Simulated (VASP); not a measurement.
A run of VASP 6.6.1:

Contents of INCAR:

```
SYSTEM = YP2Pd2
PREC = Accurate
ENCUT = 520
EDIFF = 1E-7
ISMEAR = 0
SIGMA = 0.1
LREAL = .False.
LASPH = .True.
NELM = 100
ALGO = Fast
ISIF = 2
LWAVE = .False.
LCHARG = .False.
GGA = PE
NBANDS = 28
```

KPOINTS

```
regular mesh
0
Gamma
  12 12 12
  0 0 0
```

POSCAR

```
YP2Pd2
1.0
   -2.0505695132      2.0505695132      4.9582265907
    2.0505695132     -2.0505695132      4.9582265907
    2.0505695132      2.0505695132     -4.9582265907
Y P Pd
1 2 2
Direct
    0.0000000000      0.0000000000      0.0000000000
    0.3887626746      0.3887626746      0.0000000000
    0.6112373254      0.6112373254      0.0000000000
    0.7500000000      0.2500000000      0.5000000000
    0.2500000000      0.7500000000      0.5000000000
```

Potentials or basis: VASP PAW PBE potentials, release 64 (Y_sv, P, Pd).

Run with:

```sh
$ cat potpaw_PBE.64/Y_sv/POTCAR potpaw_PBE.64/P/POTCAR potpaw_PBE.64/Pd/POTCAR > POTCAR
$ mpirun -np 1 vasp_std > vasp.out
```

Hardware: 1 thread of AMD EPYC 9R45 96-Core Processor (Zen 5), with other jobs on the host.

Task: How long does it take, and how much memory?

Result: Wall time 16 min on 1 thread of AMD EPYC 9R45 96-Core Processor (Zen 5) (shared host), peak memory 0.61 GiB. Counts: scf iterations 22, k points 163.
